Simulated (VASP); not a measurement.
**DyGe3P: relaxation of cell and atoms with PBE**

DyGe3P:

```
CELL_PARAMETERS angstrom
3.63905 0.00000 0.00000
0.00000 3.63905 0.00000
0.00000 0.00000 8.03317
ATOMIC_POSITIONS crystal
Dy 0.00000 0.00000 0.00000
Ge 0.50000 0.50000 0.80148
Ge 0.50000 0.50000 0.19852
Ge 0.00000 0.00000 0.50000
P 0.50000 0.50000 0.50000
```

The cell was generated, and may not be a known phase.

| Item | Value |
| --- | --- |
| Program | VASP 6.6.1 |
| Task | relaxation of cell and atoms |
| Functional | PBE |
| Potentials or basis | VASP PAW PBE potentials, release 64 (Dy_3, Ge_d, P), 4f in core |
| Cutoff | 500 eV |
| k mesh | 10 × 10 × 6 |
| Occupations | gaussian, width 0.1 eV |
| Spin | no spin polarisation |
| Dipole correction | no |
| Further INCAR settings | ALGO = Normal; EDIFF = 1e-07; IBRION = 2; EDIFFG = -0.01; NSW = 100; ISIF = 3 |

```yaml
Relaxed_volume: 21.65 Å³/atom
Relaxed_cell: a = 3.798 Å, b = 3.798 Å, c = 7.507 Å, α = 90.00°, β = 90.00°, γ = 90.00°
Space_group_after_relaxing_to_0.1_Å: P4/mmm (No. 123)
Energy_gained_by_relaxing: 8.4 meV/atom
Ionic_steps: 20
Pressure_after_relaxing: 0.0 GPa
Band_gap_on_the_k_mesh: zero (bands 28 and 29 overlap by 2.26 eV)
```

The path:
```csv
step,energy change (eV),largest force (eV/Å),pressure (GPa),volume (Å³)
1,0.0000,0.0346,0.32,106.38
2,-0.0116,0.0882,0.00,107.03
3,-0.0146,0.1913,-0.24,107.54
4,-0.0190,0.1724,0.03,107.17
5,-0.0247,0.1449,0.73,106.23
6,-0.0277,0.1218,0.61,106.50
7,-0.0341,0.0467,0.14,107.31
8,-0.0357,0.0514,-0.67,108.93
9,-0.0364,0.0246,-0.41,108.38
10,-0.0385,0.0283,-0.29,108.34
11,-0.0403,0.0499,-0.16,108.29
12,-0.0366,0.1689,0.18,108.15
13,-0.0407,0.0574,-0.12,108.27
14,-0.0406,0.1057,0.02,108.21
15,-0.0409,0.0713,-0.07,108.25
16,-0.0409,0.0802,-0.05,108.24
17,-0.0419,0.0312,0.04,108.13
18,-0.0420,0.0068,0.09,108.07
19,-0.0420,0.0083,0.09,108.07
20,-0.0421,0.0002,0.00,108.27
```

Final structure:
```xyz
5
Lattice="3.7978 0.0000 0.0000 0.0000 3.7978 0.0000 0.0000 0.0000 7.5068" Properties=species:S:1:pos:R:3 pbc="T T T"
Dy    3.7978    0.0000    0.0000
Ge    1.8989    1.8989    6.1395
Ge    1.8989    1.8989    1.3673
Ge    3.7978    0.0000    3.7534
P     1.8989    1.8989    3.7534
```

Levels at points of the mesh, in eV from the Fermi level:
```tsv
k point	band 26	band 27	band 28	band 29	band 30	band 31
(0.00, 0.00, 0.00)	-1.26	-0.01	0.59	0.59	1.20	1.63
(0.50, 0.00, 0.00)	-1.47	0.02	0.04	0.98	1.18	1.56
(0.50, 0.50, 0.00)	-2.25	-1.16	-1.16	-0.46	0.18	0.46
(0.00, 0.00, 0.50)	0.01	0.43	0.90	0.90	1.25	1.25
(0.50, 0.00, 0.50)	-0.67	-0.64	-0.57	0.92	1.09	1.22
(0.50, 0.50, 0.50)	-2.01	-2.01	-1.37	-1.37	-0.65	4.45
```

It took 61 min on 1 thread of AMD EPYC 7R13 Processor (Zen 3) (shared host), peak memory 0.37 GiB.

Caveat: spin-orbit coupling is left out, which moves the levels of the heavy elements; the 4f electrons are frozen in the core, so they carry no moment and show no levels. Spin polarisation is off, so any magnetic state and its effect on volume and gap are missing.
